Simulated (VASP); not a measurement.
Input of a VASP 6.6.1 run:

The input INCAR:

```
PREC = Accurate ; ENCUT = 500
EDIFF = 1E-6 ; ISMEAR = 0
SIGMA = 0.01 ; LREAL = False
LASPH = True ; NELM = 120
ALGO = Normal ; ISIF = 2
LWAVE = False ; LCHARG = False
GGA = PE ; NBANDS = 26
GGA_COMPAT = False
```

KPOINTS

```
regular mesh
0
Gamma
  6 6 2
```

POSCAR

```
Ga2AsP
1.0
    3.9183897683      0.0000000000      0.0000000000
   -1.9591948842      3.3934250813      0.0000000000
    0.0000000000      0.0000000000      6.4588142349
P As Ga
1 1 2
Direct
    0.6666666667      0.3333333333     -0.0001326269
    0.3333333333      0.6666666667      0.4988408438
    0.6666666667      0.3333333333      0.6329185597
    0.3333333333      0.6666666667      0.1183732232
```

Potentials or basis: VASP PAW PBE potentials, release 64 (P, As, Ga_d).

Command:

```bash
$ cat potpaw_PBE.64/P/POTCAR potpaw_PBE.64/As/POTCAR potpaw_PBE.64/Ga_d/POTCAR > POTCAR
$ mpirun -np 1 vasp_std > vasp.out
```

(1) Predict the band gap on the k mesh.

(2) Predict the largest force.

(3) What does it give for the pressure?

## Answers

(1) 0.88 eV.

(2) 0.055 eV/Å.

(3) 2.6 GPa.

Caveat: the k points lie up to 0.49 Å⁻¹ apart.

Cost: the PBE single point behind this (4 atoms in its input) took 57 s on one MPI rank of Intel Xeon (Emerald Rapids). The host was shared with other jobs, which can slow a run.
